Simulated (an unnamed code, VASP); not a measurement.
# One calculation of Sc, two programs

```xyz
1
Lattice="-2.0017 1.9652 1.8153 1.9171 -1.8943 1.6417 1.9375 1.8301 -1.7361" Properties=species:S:1:pos:R:3 pbc="T T T"
Sc   -0.0071   -0.0146    0.0243
```

Change from the starting cell: cell strained at random at fixed volume.

Alike in both runs: task single point; functional PBE; k mesh 10 × 10 × 10; occupations fermi-dirac, width 0.05 eV; no spin polarisation.

```csv
,VASP,unnamed code
version,VASP 6.6.1,unnamed code
potentials or method,"VASP PAW PBE potentials, release 64 (Sc_sv), cutoff 520 eV","all-electron LAPW, scalar-relativistic"
```

|  | VASP | unnamed code | unnamed code less VASP |
| --- | --- | --- | --- |
| gap on the k mesh at the Fermi level (eV) | none | none | - |
| pressure (GPa) | -0.8 | -0.8 | 0.00 |
| traceless stress, the component that is largest in VASP (GPa) | 1.38 | 1.38 | -0.005 |

A gap of «none» marks a metal or a gap that the smearing closes. The unnamed code ran all-electron here, and VASP with PAW potentials.

How long it took:

- unnamed code: 15 s of wall time on 1 thread of an Intel Xeon Platinum 8559C (Emerald Rapids), started by `dft run input.yaml --threads 1 --pin off --max-ram 2560MiB --backend cpu --events-out ev --progress --plain --runs-dir out`.

Each run was timed once on a shared host, so it is rough. A time includes anything else that the run computed. The unnamed code was a development build. These times show the scale of the cost.
